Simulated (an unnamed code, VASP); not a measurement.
One calculation of SnGeTe2, two programs

File INCAR:

```
SYSTEM = SnGeTe2
  ALGO = Normal
  EDIFF = 1E-7
  ENCUT = 520
  GGA = PE
  ISIF = 2
  ISMEAR = 0
  LASPH = .TRUE.
  LCHARG = .FALSE.
  LREAL = .FALSE.
  LWAVE = .FALSE.
  NBANDS = 28
  NELM = 80
  PREC = Accurate
  SIGMA = 0.01
```

File KPOINTS:

```
k-points
0
G
  6 6 6
  0 0 0
```

Contents of POSCAR:

```
SnGeTe2
1.0
    2.2152572038      1.2789793429      7.2639291495
   -2.2152572038      1.2789793429      7.2639291495
    0.0000000000     -2.5579586858      7.2639291495
Ge Sn Te
1 1 2
Direct
    1.0000000000      0.0000000000      0.0000000000
    0.5000000000      0.5000000000      0.5000000000
    0.2561335881      0.2561335881      0.2561335881
    0.7438664119      0.7438664119      0.7438664119
```

Input for the unnamed code:

```yaml
crystal:
  lattice:
    - [2.2152572038, 1.2789793429, 7.2639291495]
    - [-2.2152572038, 1.2789793429, 7.2639291495]
    - [0.0, -2.5579586858, 7.2639291495]
  atoms:
    - { symbol: Ge, position: [1.0, 0.0, 0.0] }
    - { symbol: Sn, position: [0.5, 0.5, 0.5] }
    - { symbol: Te, position: [0.2561335881, 0.2561335881, 0.2561335881] }
    - { symbol: Te, position: [0.7438664119, 0.7438664119, 0.7438664119] }
kpoints:
  mp_grid: { grid: [6, 6, 6] }
hamiltonian:
  xc: pbe
scf:
  occupations: { method: fixed }
  n_extra_bands: 5
output:
  forces: true
  stress: true
  eigenvalues: true
```

Alike in both runs: task single point; functional PBE; k mesh 6 × 6 × 6; no spin polarisation.

```csv
,VASP,unnamed code
version,VASP 6.6.1,unnamed code
potentials or method,"VASP PAW PBE potentials, release 64 (Ge_d, Sn_d, Te)","plane waves, PAW"
plane-wave cutoff (eV),520,420
occupations,"gaussian, width 0.01 eV",fixed
valence electrons in the cell,40,60
```

VASP gave:

```
gap on the k mesh at the Fermi level (eV) : 0.34
pressure (GPa)                            : -1.3
```

Problem. Which values does the unnamed code return?

Solution. gap on the k mesh at the Fermi level (eV): 0.34; pressure (GPa): -1.2.

VASP's potentials hold 40 valence electrons a cell and the unnamed code's 60, so a difference there can come from the potentials and not from the codes.

Spin-orbit coupling is off throughout.

Run times:

- unnamed code: 4.3 s of wall time on 2 threads of an Arm Neoverse V1, started by `dft run input.yaml --threads 2 --pin off --max-ram 2764MiB --backend cpu --events-out ev --progress --plain --runs-dir out`.

Each time is that of a single run on a shared host, so it is rough. A time includes anything else that the run computed. The unnamed code was a development build. These times show the scale of the cost.
